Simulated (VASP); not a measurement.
# CmBi (Fm-3m) in VASP: a series of runs

CmBi is run at these levels: PBE+U; tasks: single point.

All numbers are computed with VASP 6.6.1; they aren't measurements. Logs are shortened: lines on timing, memory, paths and dates and some standing lists are left out, and cuts for length are marked.

### Step 1. The cell of the first run

It takes space group Fm-3m (No. 225, cubic). The conventional cell has a = 6.492 Å, b = 6.492 Å, c = 6.492 Å, α = 90.00°, β = 90.00°, γ = 90.00°. Within 4.3 Å of Cm (site symmetry m-3m) lie 6 Bi at 3.25 Å. Bi (site symmetry m-3m) has 6 Cm at 3.25 Å within 4.3 Å.

### Step 2. Single point, PBE+U, collinear spin

File INCAR:

```
ALGO     = Fast           # electronic algorithm
EDIFF    = 1E-6           # SCF threshold, eV
ENCUT    = 520            # plane-wave cutoff, eV
GGA      = PE             # functional
ISIF     = 2              # what is computed and relaxed
ISMEAR   = 0              # smearing method
ISPIN    = 2              # spin polarisation
LASPH    = True           # aspherical terms in the spheres
LCHARG   = False          # write CHGCAR
LDAU     = True           # DFT+U
LDAUJ    = 0 0          
LDAUL    = 3 -1           # shell
LDAUPRINT= 1            
LDAUTYPE = 2            
LDAUU    = 4 0            # U, eV
LMAXMIX  = 6              # l up to which the mixer works
LORBIT   = 11             # projections on sites
LREAL    = False          # projectors in reciprocal space
LWAVE    = False          # write WAVECAR
MAGMOM   = 7 0            # initial moments
NBANDS   = 28             # bands
NELM     = 150            # most SCF steps
PREC     = Accurate       # precision mode
SIGMA    = 0.05           # smearing width, eV
```

File KPOINTS:

```
k-points
0
Gamma
  6 6 6
```

File POSCAR:

```
CmBi
1.0
    0.0000000000      3.2462191931      3.2462191931
    3.2462191931      0.0000000000      3.2462191931
    3.2462191931      3.2462191931      0.0000000000
Cm Bi
1 1
Direct
    0.5000000000      0.5000000000      0.5000000000
    0.0000000000      0.0000000000      0.0000000000
```

Potentials or basis: VASP PAW PBE potentials, release 64 (Cm, Bi_d).

On the command line:

```console
$ cat potpaw_PBE.64/Cm/POTCAR potpaw_PBE.64/Bi_d/POTCAR > POTCAR
$ mpirun -np 1 vasp_std > vasp.out
```

OUTCAR:

```text
EDIFF = 1E-6
   ENCUT = 520
   GGA = PE
   ISIF = 2
   ISMEAR = 0
   ISPIN = 2
   LASPH = True
   LORBIT = 11
   LREAL = False
   NELM = 150
   PREC = Accurate

 ion  position               nearest neighbor table
   1  0.500  0.500  0.500-   2 3.25   2 3.25   2 3.25   2 3.25   2 3.25   2 3.25
   2  0.000  0.000  0.000-   1 3.25   1 3.25   1 3.25   1 3.25   1 3.25   1 3.25

  LATTYP: Found a face centered cubic cell.
 ALAT       =     6.4924383862

  Lattice vectors:

 A1 = (   0.0000000000,   3.2462191931,   3.2462191931)
 A2 = (   3.2462191931,   0.0000000000,   3.2462191931)
 A3 = (   3.2462191931,   3.2462191931,   0.0000000000)

Analysis of symmetry for initial positions (statically):
=====================================================================
 Subroutine PRICEL returns:
 Original cell was already a primitive cell.

 Routine SETGRP: Setting up the symmetry group for a
 face centered cubic supercell.

 Subroutine GETGRP returns: Found 48 space group operations
 (whereof 48 operations were pure point group operations)
 out of a pool of 48 trial point group operations.

The static configuration has the point symmetry O_h .

Analysis of symmetry for dynamics (positions and initial velocities):
=====================================================================
 Subroutine PRICEL returns:
 Original cell was already a primitive cell.

 Routine SETGRP: Setting up the symmetry group for a
 face centered cubic supercell.

 Subroutine GETGRP returns: Found 48 space group operations
 (whereof 48 operations were pure point group operations)
 out of a pool of 48 trial point group operations.

The dynamic configuration has the point symmetry O_h .

Analysis of structural, dynamic, and magnetic symmetry:
=====================================================================
 Subroutine PRICEL returns:
 Original cell was already a primitive cell.

 Routine SETGRP: Setting up the symmetry group for a
 face centered cubic supercell.

 Subroutine GETGRP returns: Found 48 space group operations
 (whereof 48 operations were pure point group operations)
 out of a pool of 48 trial point group operations.

The overall configuration has the point symmetry O_h .

 Subroutine INISYM returns: Found 48 space group operations
 (whereof 48 operations are pure point group operations),
 and found     1 'primitive' translations

----------------------------------------------------------------------------------------

                                     Primitive cell

  volume of cell :      68.4169

  direct lattice vectors                    reciprocal lattice vectors
     0.000000000  3.246219193  3.246219193    -0.154025335  0.154025335  0.154025335
     3.246219193  0.000000000  3.246219193     0.154025335 -0.154025335  0.154025335
     3.246219193  3.246219193  0.000000000     0.154025335  0.154025335 -0.154025335

  length of vectors
[... 120 lines left out ...]

spin component  1

  0.9907  0.0000 -0.0001 -0.0000 -0.0000 -0.0000  0.0000
  0.0000  0.9908  0.0000 -0.0000  0.0000  0.0000 -0.0000
 -0.0001  0.0000  0.9907  0.0000 -0.0000 -0.0000  0.0000
 -0.0000 -0.0000  0.0000  0.9906 -0.0000 -0.0000 -0.0000
 -0.0000  0.0000 -0.0000 -0.0000  0.9907 -0.0000  0.0001
 -0.0000  0.0000 -0.0000 -0.0000 -0.0000  0.9908  0.0000
  0.0000 -0.0000  0.0000 -0.0000  0.0001  0.0000  0.9907

spin component  2

  0.0110  0.0000  0.0043 -0.0000 -0.0000  0.0000 -0.0000
  0.0000  0.0005 -0.0000  0.0000 -0.0000  0.0000  0.0000
  0.0043 -0.0000  0.0087  0.0000 -0.0000  0.0000 -0.0000
 -0.0000  0.0000  0.0000  0.0143  0.0000  0.0000  0.0000
 -0.0000 -0.0000 -0.0000  0.0000  0.0087 -0.0000 -0.0043
  0.0000  0.0000  0.0000  0.0000 -0.0000  0.0054 -0.0000
 -0.0000  0.0000 -0.0000  0.0000 -0.0043 -0.0000  0.0110

 occupancies and eigenvectors

  o =  0.0005  v =  0.0000  0.0000  0.0000  0.0000  0.0000  0.0000  0.0000 -0.0000  1.0000 -0.0000 -0.0000  0.0000  0.0000 -0.0000      0.0000  0.0000  0.0000  0.0000  0.0000  0.0000  0.0000  0.0000  0.0000  0.0000  0.0000  0.0000  0.0000  0.0000
  o =  0.0054  v =  0.0000  0.0000  0.0000  0.0000  0.0000  0.0000  0.0000 -0.0001  0.0000  0.0001  0.0000 -0.0023 -1.0000 -0.0017      0.0000  0.0000  0.0000  0.0000  0.0000  0.0000  0.0000  0.0000  0.0000  0.0000  0.0000  0.0000  0.0000  0.0000
  o =  0.0054  v =  0.0000  0.0000  0.0000  0.0000  0.0000  0.0000  0.0000  0.6124  0.0000 -0.7906  0.0000 -0.0008 -0.0001 -0.0006      0.0000  0.0000  0.0000  0.0000  0.0000  0.0000  0.0000  0.0000  0.0000  0.0000  0.0000  0.0000  0.0000  0.0000
  o =  0.0054  v =  0.0000  0.0000  0.0000  0.0000  0.0000  0.0000  0.0000  0.0006 -0.0000 -0.0008 -0.0000  0.7906 -0.0029  0.6124      0.0000  0.0000  0.0000  0.0000  0.0000  0.0000  0.0000  0.0000  0.0000  0.0000  0.0000  0.0000  0.0000  0.0000
  o =  0.0143  v =  0.0000  0.0000  0.0000  0.0000  0.0000  0.0000  0.0000  0.7906 -0.0000  0.6124 -0.0000  0.0000  0.0000 -0.0000      0.0000  0.0000  0.0000  0.0000  0.0000  0.0000  0.0000  0.0000  0.0000  0.0000  0.0000  0.0000  0.0000  0.0000
  o =  0.0143  v =  0.0000  0.0000  0.0000  0.0000  0.0000  0.0000  0.0000  0.0000 -0.0000  0.0000  0.9998  0.0132  0.0000 -0.0171      0.0000  0.0000  0.0000  0.0000  0.0000  0.0000  0.0000  0.0000  0.0000  0.0000  0.0000  0.0000  0.0000  0.0000
  o =  0.0143  v =  0.0000  0.0000  0.0000  0.0000  0.0000  0.0000  0.0000 -0.0000 -0.0000 -0.0000 -0.0216  0.6122  0.0000 -0.7904      0.0000  0.0000  0.0000  0.0000  0.0000  0.0000  0.0000  0.0000  0.0000  0.0000  0.0000  0.0000  0.0000  0.0000
  o =  0.9906  v = -0.7906  0.0000 -0.6124 -0.0000 -0.0000 -0.0000  0.0000  0.0000  0.0000  0.0000  0.0000  0.0000  0.0000  0.0000      0.0000  0.0000  0.0000  0.0000  0.0000  0.0000  0.0000  0.0000  0.0000  0.0000  0.0000  0.0000  0.0000  0.0000
  o =  0.9906  v =  0.0000  0.0000  0.0000  0.5802 -0.4988 -0.0000  0.6439  0.0000  0.0000  0.0000  0.0000  0.0000  0.0000  0.0000      0.0000  0.0000  0.0000  0.0000  0.0000  0.0000  0.0000  0.0000  0.0000  0.0000  0.0000  0.0000  0.0000  0.0000
  o =  0.9906  v =  0.0000  0.0000 -0.0000  0.8145  0.3553 -0.0000 -0.4587  0.0000  0.0000  0.0000  0.0000  0.0000  0.0000  0.0000      0.0000  0.0000  0.0000  0.0000  0.0000  0.0000  0.0000  0.0000  0.0000  0.0000  0.0000  0.0000  0.0000  0.0000
  o =  0.9908  v =  0.0000 -0.0000 -0.0000 -0.0000 -0.7248 -0.3993 -0.5614  0.0000  0.0000  0.0000  0.0000  0.0000  0.0000  0.0000      0.0000  0.0000  0.0000  0.0000  0.0000  0.0000  0.0000  0.0000  0.0000  0.0000  0.0000  0.0000  0.0000  0.0000
  o =  0.9908  v =  0.0000 -0.0000 -0.0000  0.0000 -0.3157  0.9168 -0.2445  0.0000  0.0000  0.0000  0.0000  0.0000  0.0000  0.0000      0.0000  0.0000  0.0000  0.0000  0.0000  0.0000  0.0000  0.0000  0.0000  0.0000  0.0000  0.0000  0.0000  0.0000
  o =  0.9908  v = -0.6124 -0.0000  0.7906  0.0000  0.0000  0.0000 -0.0000  0.0000  0.0000  0.0000  0.0000  0.0000  0.0000  0.0000      0.0000  0.0000  0.0000  0.0000  0.0000  0.0000  0.0000  0.0000  0.0000  0.0000  0.0000  0.0000  0.0000  0.0000
  o =  0.9908  v =  0.0000 -1.0000 -0.0000  0.0000 -0.0000 -0.0000  0.0000  0.0000  0.0000  0.0000  0.0000  0.0000  0.0000  0.0000      0.0000  0.0000  0.0000  0.0000  0.0000  0.0000  0.0000  0.0000  0.0000  0.0000  0.0000  0.0000  0.0000  0.0000

 number of electron      32.9999996 magnetization       7.0282150

 Free energy of the ion-electron system (eV)
  ---------------------------------------------------
  ext. energy  EPLUGINS =         0.00000000
  ---------------------------------------------------
  free energy    TOTEN  =       -22.63128569 eV

  energy without entropy =      -22.63066143  energy(sigma->0) =      -22.63097356

 E-fermi :   7.3274     XC(G=0):  -9.9786

 val. band max:        7.3035727705   @ k =   0.1667   0.1667   0.0000
 cond. band min:       7.4688684132   @ k =   0.5000   0.5000   0.0000
 fundamental gap:      0.1652956428
 Fermi energy:         7.3274187104

 spin component 1

 k-point     1 :       0.0000    0.0000    0.0000
  band No.  band energies     occupation
      1     -45.3108      1.00000
      2     -15.0158      1.00000
      3     -15.0158      1.00000
      4     -15.0158      1.00000
      5     -14.4562      1.00000
      6     -14.4562      1.00000
[... 485 lines left out ...]
     27      15.9856      0.00000
     28      16.3908      0.00000
 Fermi energy:         7.3274187104

 spin component 2

 k-point     1 :       0.0000    0.0000    0.0000
  band No.  band energies     occupation
      1     -41.4964      1.00000
      2     -14.4785      1.00000
      3     -14.4785      1.00000
      4     -14.4290      1.00000
      5     -14.4290      1.00000
      6     -14.4290      1.00000
[... 485 lines left out ...]
     27      16.6836      0.00000
     28      17.3510      0.00000

------------------------ aborting loop because EDIFF is reached ----------------------------------------

  FORCE on cell =-STRESS in cart. coord.  units (eV):
  Direction    XX          YY          ZZ          XY          YZ          ZX
  --------------------------------------------------------------------------------------
  -------------------------------------------------------------------------------------
  Total       -0.1413289     -0.1413289     -0.1413289     -0.0000000      0.0000000      0.0000000
  in kB       -3.3096186     -3.3096186     -3.3096186     -0.0000000      0.0000000      0.0000000
  external PRESSURE =      -3.3096186 kB  Pullay stress =       0.0000000 kB

 VOLUME and BASIS-vectors are now :
 -----------------------------------------------------------------------------
  energy-cutoff  :      520.00
  volume of cell :       68.42
      direct lattice vectors                 reciprocal lattice vectors
     0.000000000  3.246219193  3.246219193    -0.154025335  0.154025335  0.154025335
     3.246219193  0.000000000  3.246219193     0.154025335 -0.154025335  0.154025335
     3.246219193  3.246219193  0.000000000     0.154025335  0.154025335 -0.154025335

 POSITION                                       TOTAL-FORCE (eV/Angst)
 -----------------------------------------------------------------------------------
      3.24622      3.24622      3.24622        -0.000000     -0.000000     -0.000000
      0.00000      0.00000      0.00000         0.000000      0.000000      0.000000
 -----------------------------------------------------------------------------------
    total drift:                                0.000000      0.000000      0.000000

  FREE ENERGIE OF THE ION-ELECTRON SYSTEM (eV)
  ---------------------------------------------------
  free  energy   TOTEN  =       -22.6312856883 eV

  energy  without entropy=      -22.6306614350  energy(sigma->0) =      -22.63097356

 total charge

# of ion       s       p       d       f       tot
--------------------------------------------------
    1        2.160   6.224   0.665   6.979  16.028
    2        1.432   1.729   9.881   0.000  13.042
--------------------------------------------------
tot          3.592   7.953  10.547   6.979  29.071

 magnetization (x)

# of ion       s       p       d       f       tot
--------------------------------------------------
    1        0.024  -0.119   0.142   6.862   6.910
    2       -0.007  -0.108   0.006   0.000  -0.109
--------------------------------------------------
tot          0.017  -0.227   0.149   6.862   6.801
```

Run time: 1.9 min. Hardware: 1 thread of Intel Xeon Platinum 8559C (Emerald Rapids), shared host; peak memory 0.29 GiB.

What came out:

```
Free energy                                           : -22.6313 eV
Pressure                                              : -0.3 GPa
Band gap on the k mesh                                : zero (filled and empty bands overlap)
Net moment                                            : 7.03 μB per cell
Site moments                                          : Cm +6.91; Bi -0.11 μB
Valence electrons inside the program's atomic spheres : Cm 16.03; Bi 13.04
```

Eigenvalues of the final occupation matrices:
| site | spin | trace | eigenvalues |
| --- | --- | --- | --- |
| site 1 f | 1 | 6.94 | 0.99 0.99 0.99 0.99 0.99 0.99 0.99 |
| site 1 f | 2 | 0.06 | 0.00 0.01 0.01 0.01 0.01 0.01 0.01 |

Caveat: the magnetic or orbital state may not be the lowest; spin-orbit coupling is left out, which moves the levels of the heavy elements; the U is typed as a test and isn't derived for this compound.

### Step 3. Single point, PBE+U, collinear spin

File INCAR:

```
PREC = Accurate
ENCUT = 520
EDIFF = 1E-7
ISMEAR = 0
SIGMA = 0.05
LREAL = False
LASPH = True
NELM = 150
ALGO = Normal
ISIF = 2
LWAVE = False
LCHARG = True
ISPIN = 2
MAGMOM = 7 0
LORBIT = 11
LMAXMIX = 6
LDAU = True
LDAUTYPE = 2
LDAUL = 3 -1
LDAUU = 4 0
LDAUJ = 0 0
LDAUPRINT = 1
GGA = PE
LELF = True
LVHAR = True
NBANDS = 28
```

File KPOINTS:

```
regular mesh
0
Gamma
  4 4 4
```

POSCAR is that of step 2.

Potentials or basis: VASP PAW PBE potentials, release 64 (Cm, Bi_d).

On the command line:

```console
$ cat potpaw_PBE.64/Cm/POTCAR potpaw_PBE.64/Bi_d/POTCAR > POTCAR
$ mpirun -np 1 vasp_std > vasp.out
```

Run time: 77 s. Hardware: 1 thread of Intel Xeon Platinum 8559C (Emerald Rapids), shared host; peak memory 0.26 GiB.

It converged, with:

```yaml
Free_energy: -22.5754 eV
Pressure: -0.2 GPa
Net_moment: 7.09 μB per cell
Site_moments: Cm +6.92; Bi -0.10 μB
Valence_electrons_inside_the_program's_atomic_spheres: Cm 16.03; Bi 13.04
```

Levels at points of the mesh, in eV from the Fermi level:
Spin up:
```tsv
k point	band 18	band 19	band 20	band 21	band 22	band 23
(0.00, 0.00, 0.00)	0.84	0.84	0.84	1.08	1.08	1.08
(0.50, 0.00, 0.00)	-4.37	-1.86	-1.86	2.48	2.57	2.57
(0.50, 0.50, 0.00)	-2.37	-0.60	-0.29	-0.29	1.36	2.52
```
Spin down:
| k point | band 10 | band 11 | band 12 | band 13 | band 14 | band 15 | band 16 | band 17 |
| --- | --- | --- | --- | --- | --- | --- | --- | --- |
| (0.00, 0.00, 0.00) | -10.98 | 0.24 | 0.24 | 0.24 | 1.78 | 1.78 | 1.78 | 1.85 |
| (0.50, 0.00, 0.00) | -9.81 | -4.04 | -1.53 | -1.53 | 1.95 | 2.31 | 2.31 | 2.49 |
| (0.50, 0.50, 0.00) | -10.24 | -2.13 | -0.54 | -0.54 | 0.12 | 2.23 | 2.36 | 2.36 |

Eigenvalues of the final occupation matrices:
```
    site  spin  trace                         eigenvalues
site 1 f     1   6.94  0.99 0.99 0.99 0.99 0.99 0.99 0.99
site 1 f     2   0.06  0.00 0.01 0.01 0.01 0.01 0.01 0.01
```

Caveat: the k points lie up to 0.42 Å⁻¹ apart; the magnetic or orbital state may not be the lowest; spin-orbit coupling is left out, which moves the levels of the heavy elements; the U is typed as a test and isn't derived for this compound.

The gap in the log of VASP goes by the Fermi energy; the results here count the filled bands.